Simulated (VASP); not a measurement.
# CdS (Cmc2_1) in VASP: further runs

Runs on CdS. Level: LDA. Tasks: single point.

Everything below comes from runs of VASP 6.6.1. Logs are shortened: lines on timing, memory, paths and dates and some standing lists are left out, and cuts for length are marked.

**1. The cell of the first run**

It takes space group Cmc2_1 (No. 36, orthorhombic). Conventional cell: a = 4.252 Å, b = 6.818 Å, c = 6.929 Å, α = 90.00°, β = 90.00°, γ = 90.00°. Cd (site symmetry m) has 4 S at 2.43 to 2.61 Å within 3.2 Å. Within 3.2 Å of S (site symmetry m) lie 4 Cd at 2.43 to 2.61 Å.

**2. Single point, LDA**

The input, INCAR:

```
PREC     = Accurate       # precision mode
ENCUT    = 500            # plane-wave cutoff, eV
EDIFF    = 1E-6           # SCF threshold, eV
ISMEAR   = 0              # smearing method
SIGMA    = 0.1            # smearing width, eV
LREAL    = False          # projectors in reciprocal space
LASPH    = True           # aspherical terms in the spheres
NELM     = 120            # most SCF steps
ALGO     = Normal         # electronic algorithm
ISIF     = 2              # what is computed and relaxed
LWAVE    = False          # write WAVECAR
LCHARG   = True           # write CHGCAR
GGA      = CA             # functional
LELF     = True           # ELF
LVHAR    = True         
NBANDS   = 46             # bands
GGA_COMPAT= False
```

The input, KPOINTS:

```
regular mesh
0
Gamma
  4 4 4
```

The input, POSCAR:

```
CdS
1.0
    4.2523470248      0.0000000000      0.0000000000
    0.0000000000      6.9293693649      0.0000000000
    0.0000000000      0.0000000000      6.8182973192
Cd S
4 4
Direct
    0.5000000000      0.0000000000      0.0000000000
    1.0000000000      0.5000000000      0.1666767000
    1.0000000000      0.0000000000      0.5000021000
    0.5000000000      0.5000000000      0.6666648000
    0.5000000000      0.6230000000      0.0000000000
    1.0000000000      0.1230000000      0.1666767000
    1.0000000000      0.6230000000      0.5000021000
    0.5000000000      0.1230000000      0.6666648000
```

Potentials or basis: VASP PAW LDA potentials, release 64 (Cd, S).

On the command line:

```console
$ cat potpaw_LDA.64/Cd/POTCAR potpaw_LDA.64/S/POTCAR > POTCAR
$ mpirun -np 1 vasp_std > vasp.out
```

OUTCAR:

```text
PREC = Accurate
   ENCUT = 500
   EDIFF = 1E-6
   ISMEAR = 0
   LREAL = False
   LASPH = True
   NELM = 120
   ISIF = 2
   GGA = CA

 ion  position               nearest neighbor table
   1  0.500  0.000  0.000-   8 2.43   6 2.56   6 2.56   5 2.61
   2  0.000  0.500  0.167-   7 2.43   5 2.56   5 2.56   6 2.61
   3  0.000  0.000  0.500-   6 2.43   8 2.56   8 2.56   7 2.61
   4  0.500  0.500  0.667-   5 2.43   7 2.56   7 2.56   8 2.61
   5  0.500  0.623  0.000-   4 2.43   2 2.56   2 2.56   1 2.61
   6  0.000  0.123  0.167-   3 2.43   1 2.56   1 2.56   2 2.61
   7  0.000  0.623  0.500-   2 2.43   4 2.56   4 2.56   3 2.61
   8  0.500  0.123  0.667-   1 2.43   3 2.56   3 2.56   4 2.61

  LATTYP: Found a simple orthorhombic cell.
 ALAT       =     4.2523470248
 B/A-ratio  =     1.6034197772
 C/A-ratio  =     1.6295399516

  Lattice vectors:

 A1 = (  -4.2523470248,   0.0000000000,   0.0000000000)
 A2 = (   0.0000000000,   0.0000000000,   6.8182973192)
 A3 = (   0.0000000000,   6.9293693649,   0.0000000000)

Analysis of symmetry for initial positions (statically):
=====================================================================
 Subroutine PRICEL returns:
 Original cell was already a primitive cell.

 Routine SETGRP: Setting up the symmetry group for a
 simple orthorhombic supercell.

 Subroutine GETGRP returns: Found  4 space group operations
 (whereof  2 operations were pure point group operations)
 out of a pool of  8 trial point group operations.

The static configuration has the point symmetry C_1h.
 The point group associated with its full space group is C_2v.

Analysis of symmetry for dynamics (positions and initial velocities):
=====================================================================
 Subroutine PRICEL returns:
 Original cell was already a primitive cell.

 Routine SETGRP: Setting up the symmetry group for a
 simple orthorhombic supercell.

 Subroutine GETGRP returns: Found  4 space group operations
 (whereof  2 operations were pure point group operations)
 out of a pool of  8 trial point group operations.

The dynamic configuration has the point symmetry C_1h.
 The point group associated with its full space group is C_2v.

[... 105 lines left out ...]
   LNONCOLLINEAR =      F non collinear calculations
   LSORBIT =      F    spin-orbit coupling
   LASPH  =      T    aspherical Exc in radial PAW
   ENCUT  =  500.0 eV  36.75 Ry    6.06 a.u.   7.75 12.63 12.43*2*pi/ulx,y,z
   NELM   =    120;   NELMIN=  2; NELMDL= -5     # of ELM steps
   EDIFF  = 0.1E-05   stopping-criterion for ELM
   LREAL  =      F    real-space projection
   EDIFFG = 0.1E-04   stopping-criterion for IOM
   NSW    =      0    number of steps for IOM
   IBRION =     -1    ionic relax: 0-MD 1-quasi-New 2-CG
   NFREE  =      0    steps in history (QN), initial steepest desc. (CG)
   ISIF   =      2    stress and relaxation
   ISYM   =      2    0-nonsym 1-usesym 2-fastsym
   POTIM  = 0.5000    time-step for ionic-motion
   TEBEG  =    0.0;   TEEND  =   0.0 temperature during run
   PSTRESS=    0.0 pullay stress
   NELECT =      72.0000    total number of electrons
   NUPDOWN=      -1.0000    fix difference up-down
   EMIN   =  10.00;   EMAX   =-10.00  energy-range for DOS
   EFERMI =   0.00;   METHOD = LEGACY
   ISMEAR =     0;   SIGMA  =   0.10  broadening in eV -4-tet -1-fermi 0-gaus
   EFERMI_NEDOS =   21; number of points for ismear=-14 and -15
   IALGO  =     38    algorithm
   IMIX   =      4    mixing-type and parameters
     AMIX     =   0.40;   BMIX     =  1.00
     AMIX_MAG =   1.60;   BMIX_MAG =  1.00
  volume/ion in A,a.u.               =      25.11       169.47
  Fermi-wavevector in a.u.,A,eV,Ry     =   1.162839  2.197447 18.397720  1.352194
  Thomas-Fermi vector in A             =   2.299395
   LORBIT       =      0    0 simple, 1 ext, 2 COOP (PROOUT), +10 PAW based schemes
   GGA     = CA    functional components
   LHFCALC =     F    Hartree Fock is set to
   AEXX    =    0.0000 exact exchange contribution
   IVDW    =     0    specifies the selected vdW correction
   LEPSILON=     F    determine dielectric tensor
   LRPA    =     F    only Hartree local field effects (RPA)
 non-spin polarized calculation
 Gauss-broadening in eV      SIGMA  =   0.10
  energy-cutoff  :      500.00
  volume of cell :      200.91
 maximum number of plane-waves:      5148
 NGX is ok and might be reduce to    32

 number of electron      72.0000001 magnetization

 Free energy of the ion-electron system (eV)
  ---------------------------------------------------
  ext. energy  EPLUGINS =         0.00000000
  ---------------------------------------------------
  free energy    TOTEN  =       -29.32083327 eV

  energy without entropy =      -29.32083327  energy(sigma->0) =      -29.32083327

 E-fermi :   1.5384     XC(G=0):  -9.5247

 val. band max:        1.1536264078   @ k =   0.0000   0.0000   0.0000
 cond. band min:       1.9238472692   @ k =   0.0000   0.0000   0.0000
 fundamental gap:      0.7702208614
 Fermi energy:         1.5384209036

 k-point     1 :       0.0000    0.0000    0.0000
  band No.  band energies     occupation
      1     -11.2764      2.00000
      2     -10.8779      2.00000
      3     -10.7902      2.00000
      4     -10.7014      2.00000
      5      -6.7445      2.00000
      6      -6.7156      2.00000
[... 1165 lines left out ...]
     45       8.4016      0.00000
     46       8.4018      0.00000

 [... further k-points ...]
[... 5 lines left out ...]
  --------------------------------------------------------------------------------------
  -------------------------------------------------------------------------------------
  Total       -5.0942198     -6.1885667      3.0387622      0.0000000      0.0000000      0.0000000
  in kB      -40.6246768    -49.3517222     24.2330988      0.0000000      0.0000000      0.0000000
  external PRESSURE =     -21.9144334 kB  Pullay stress =       0.0000000 kB

 VOLUME and BASIS-vectors are now :
 -----------------------------------------------------------------------------
  energy-cutoff  :      500.00
  volume of cell :      200.91
      direct lattice vectors                 reciprocal lattice vectors
     4.252347025  0.000000000  0.000000000     0.235164250  0.000000000  0.000000000
     0.000000000  6.929369365  0.000000000     0.000000000  0.144313277  0.000000000
     0.000000000  0.000000000  6.818297319     0.000000000  0.000000000  0.146664182

 POSITION                                       TOTAL-FORCE (eV/Angst)
 -----------------------------------------------------------------------------------
      2.12617      0.00000      0.00000         0.000000     -0.290330      0.477915
      0.00000      3.46468      1.13645         0.000000     -0.290330     -0.477915
      0.00000      0.00000      3.40916         0.000000     -0.290415      0.477689
      2.12617      3.46468      4.54552         0.000000     -0.290415     -0.477689
      2.12617      4.31700      0.00000         0.000000      0.290346      0.565673
      0.00000      0.85231      1.13645         0.000000      0.290346     -0.565673
      0.00000      4.31700      3.40916         0.000000      0.290399      0.565373
      2.12617      0.85231      4.54552         0.000000      0.290399     -0.565373
 -----------------------------------------------------------------------------------
    total drift:                                0.000000      0.001073     -0.056835

  FREE ENERGIE OF THE ION-ELECTRON SYSTEM (eV)
  ---------------------------------------------------
  free  energy   TOTEN  =       -29.3208332719 eV

  energy  without entropy=      -29.3208332712  energy(sigma->0) =      -29.32083327
```

OSZICAR:

```text
N       E                     dE             d eps       ncg     rms          rms(c)
DAV:   1     0.510659751280E+03    0.51066E+03   -0.34161E+04  2484   0.140E+03
DAV:   2     0.272562883821E+01   -0.50793E+03   -0.49289E+03  2712   0.358E+02
DAV:   3    -0.309565617274E+02   -0.33682E+02   -0.33476E+02  2974   0.897E+01
DAV:   4    -0.314255448581E+02   -0.46898E+00   -0.46842E+00  2870   0.102E+01
DAV:   5    -0.314332934547E+02   -0.77486E-02   -0.77479E-02  2910   0.131E+00    0.161E+01
DAV:   6    -0.294114586830E+02    0.20218E+01   -0.44331E+00  3120   0.163E+01    0.124E+01
DAV:   7    -0.293539536297E+02    0.57505E-01   -0.15507E+00  2778   0.512E+00    0.522E+00
DAV:   8    -0.293266424022E+02    0.27311E-01   -0.27756E-01  2890   0.376E+00    0.786E-01
DAV:   9    -0.293212574622E+02    0.53849E-02   -0.49646E-02  3170   0.202E+00    0.216E-01
DAV:  10    -0.293208005684E+02    0.45689E-03   -0.24916E-03  2976   0.377E-01    0.132E-01
DAV:  11    -0.293208181207E+02   -0.17552E-04   -0.16712E-04  2814   0.636E-02    0.171E-01
DAV:  12    -0.293208669616E+02   -0.48841E-04   -0.19977E-04  2876   0.614E-02    0.190E-01
DAV:  13    -0.293208512179E+02    0.15744E-04   -0.33946E-05  2766   0.390E-02    0.145E-01
DAV:  14    -0.293208479732E+02    0.32447E-05   -0.13995E-06  1806   0.663E-03    0.124E-01
DAV:  15    -0.293208383143E+02    0.96589E-05   -0.92621E-06  2304   0.101E-02    0.729E-02
DAV:  16    -0.293208348971E+02    0.34173E-05   -0.32798E-06  2278   0.681E-03    0.372E-02
DAV:  17    -0.293208336805E+02    0.12165E-05   -0.11354E-06  1506   0.357E-03    0.206E-02
DAV:  18    -0.293208332719E+02    0.40866E-06   -0.88216E-07  1446   0.302E-03
   1 F= -.29320833E+02 E0= -.29320833E+02  d E =-.638905E-09
```

It took 7.3 min on 1 thread of AMD EPYC 9755, shared host; peak memory 0.31 GiB.

Results:

```
Free energy            : -29.3208 eV
Pressure               : -2.2 GPa
Largest force          : 0.636 eV/Å
Band gap on the k mesh : 0.77 eV
```

Forces in eV/Å, atoms in the order of the input:
```
Cd   0.000 -0.290  0.478
Cd   0.000 -0.290 -0.478
Cd   0.000 -0.290  0.478
Cd   0.000 -0.290 -0.478
S    0.000  0.290  0.566
S    0.000  0.290 -0.566
S    0.000  0.290  0.565
S    0.000  0.290 -0.565
```

Stress tensor (GPa, compression positive):
```
-4.06  0.00  0.00
 0.00 -4.94  0.00
 0.00  0.00  2.42
```

Caveat: the stress differs along the axes, from -5 to 2 GPa; semilocal functionals underestimate gaps, and a narrow one can read as zero.

**3. Single point, LDA**

This run uses another cell than the first one, of 24.71 Å³/atom.

The input, INCAR:

```
SYSTEM = CdS
PREC = Accurate
ENCUT = 500
EDIFF = 1E-6
ISMEAR = 0
SIGMA = 0.02
LREAL = .False.
LASPH = .True.
NELM = 120
ALGO = Normal
ISIF = 2
LWAVE = .False.
LCHARG = .True.
LELF = .True.
LVHAR = .True.
NBANDS = 46
GGA_COMPAT = .False.
```

The input, KPOINTS:

```
regular mesh
0
Gamma
  6 4 4
  0 0 0
```

The input, POSCAR:

```
CdS
1.0
    4.2523470248      0.0000000000      0.0000000000
    0.0000000000      6.9293693649      0.0000000000
    0.0000000000      0.0000000000      6.7076177831
Cd S
4 4
Direct
    0.5000000000     -0.0052310187      0.0007235962
    1.0000000000      0.4947689813      0.1659430705
    1.0000000000     -0.0052310187      0.5007235962
    0.5000000000      0.4947689813      0.6659430705
    0.5000000000      0.6282310187      0.0141756349
    1.0000000000      0.1282310187      0.1524910317
    1.0000000000      0.6282310187      0.5141756349
    0.5000000000      0.1282310187      0.6524910317
```

Potentials or basis: VASP PAW LDA potentials, release 64 (Cd, S).

On the command line:

```console
$ cat potpaw_LDA.64/Cd/POTCAR potpaw_LDA.64/S/POTCAR > POTCAR
$ mpirun -np 1 vasp_std > vasp.out
```

OUTCAR:

```text
SYSTEM = CdS
   PREC = Accurate
   ENCUT = 500
   EDIFF = 1E-6
   ISMEAR = 0
   LREAL = .False.
   LASPH = .True.
   NELM = 120
   ISIF = 2

 ion  position               nearest neighbor table
   1  0.500  0.995  0.001-   8 2.51   6 2.53   6 2.53   5 2.54
   2  0.000  0.495  0.166-   7 2.51   5 2.53   5 2.53   6 2.54
   3  0.000  0.995  0.501-   6 2.51   8 2.53   8 2.53   7 2.54
   4  0.500  0.495  0.666-   5 2.51   7 2.53   7 2.53   8 2.54
   5  0.500  0.628  0.014-   4 2.51   2 2.53   2 2.53   1 2.54
   6  0.000  0.128  0.152-   3 2.51   1 2.53   1 2.53   2 2.54
[... 1410 lines left out ...]
  Total       -3.2465504     -4.6248952      0.7720544      0.0000000      0.0000000      0.0000000
  in kB      -26.3173417    -37.4905456      6.2584645      0.0000000      0.0000000      0.0000000
  external PRESSURE =     -19.1831409 kB  Pullay stress =       0.0000000 kB

 VOLUME and BASIS-vectors are now :
 -----------------------------------------------------------------------------
  energy-cutoff  :      500.00
  volume of cell :      197.65
      direct lattice vectors                 reciprocal lattice vectors
     4.252347025  0.000000000  0.000000000     0.235164250  0.000000000  0.000000000
     0.000000000  6.929369365  0.000000000     0.000000000  0.144313277  0.000000000
     0.000000000  0.000000000  6.707617783     0.000000000  0.000000000  0.149084225

 POSITION                                       TOTAL-FORCE (eV/Angst)
 -----------------------------------------------------------------------------------
      2.12617      6.89312      0.00485         0.000000     -0.006705      0.007451
      0.00000      3.42844      1.11308         0.000000     -0.006705     -0.007451
      0.00000      6.89312      3.35866         0.000000     -0.006705      0.007451
      2.12617      3.42844      4.46689         0.000000     -0.006705     -0.007451
      2.12617      4.35324      0.09508        -0.000000      0.006705      0.010672
      0.00000      0.88856      1.02285         0.000000      0.006705     -0.010672
      0.00000      4.35324      3.44889        -0.000000      0.006705      0.010672
      2.12617      0.88856      4.37666         0.000000      0.006705     -0.010672
 -----------------------------------------------------------------------------------
    total drift:                                0.000000      0.000389     -0.000000

  FREE ENERGIE OF THE ION-ELECTRON SYSTEM (eV)
  ---------------------------------------------------
  free  energy   TOTEN  =       -29.4611989756 eV

  energy  without entropy=      -29.4611989756  energy(sigma->0) =      -29.46119898
```

OSZICAR:

```text
N       E                     dE             d eps       ncg     rms          rms(c)
DAV:   1     0.510428947720E+03    0.51043E+03   -0.34185E+04  3312   0.140E+03
DAV:   2     0.303176411581E+01   -0.50740E+03   -0.49210E+03  3594   0.358E+02
DAV:   3    -0.310813317609E+02   -0.34113E+02   -0.33904E+02  3918   0.911E+01
DAV:   4    -0.315517121742E+02   -0.47038E+00   -0.46977E+00  3798   0.103E+01
DAV:   5    -0.315597878875E+02   -0.80757E-02   -0.80749E-02  3910   0.132E+00    0.161E+01
DAV:   6    -0.295541096027E+02    0.20057E+01   -0.43689E+00  4146   0.163E+01    0.124E+01
DAV:   7    -0.294942878263E+02    0.59822E-01   -0.15475E+00  3734   0.512E+00    0.522E+00
DAV:   8    -0.294668014469E+02    0.27486E-01   -0.27633E-01  3764   0.376E+00    0.787E-01
DAV:   9    -0.294616126626E+02    0.51888E-02   -0.49003E-02  4176   0.203E+00    0.222E-01
DAV:  10    -0.294611288204E+02    0.48384E-03   -0.25464E-03  3990   0.390E-01    0.130E-01
DAV:  11    -0.294611464694E+02   -0.17649E-04   -0.17596E-04  3754   0.636E-02    0.161E-01
DAV:  12    -0.294612103093E+02   -0.63840E-04   -0.24366E-04  3774   0.550E-02    0.232E-01
DAV:  13    -0.294611993013E+02    0.11008E-04   -0.31726E-05  3686   0.372E-02    0.220E-01
DAV:  14    -0.294611989756E+02    0.32570E-06   -0.84221E-07  2428   0.581E-03
   1 F= -.29461199E+02 E0= -.29461199E+02  d E =-.257142E-11
```

stdout:

```text
POSCAR found type information on POSCAR CdS
 POSCAR found :  2 types and       8 ions
 scaLAPACK will be used
 LDA part: xc-table for (Slater(with rela. corr.)+CA(PZ))
 , standard interpolation
 POSCAR, INCAR and KPOINTS ok, starting setup
 FFT: planning ... GRIDC
 FFT: planning ... GRID_SOFT
 FFT: planning ... GRID
 WAVECAR not read
 entering main loop
```

It took 8.5 min on 1 thread of AMD EPYC 9755, shared host; peak memory 0.33 GiB.

Results:

| Quantity | Value |
| --- | --- |
| Free energy | -29.4612 eV |
| Pressure | -1.9 GPa |
| Largest force | 0.013 eV/Å |
| Band gap on the k mesh | 0.70 eV |

Forces in eV/Å, atoms in the order of the input:
```
Cd   0.000 -0.007  0.007
Cd   0.000 -0.007 -0.007
Cd   0.000 -0.007  0.007
Cd   0.000 -0.007 -0.007
S    0.000  0.007  0.011
S    0.000  0.007 -0.011
S    0.000  0.007  0.011
S    0.000  0.007 -0.011
```

Caveat: semilocal functionals underestimate gaps, and a narrow one can read as zero.
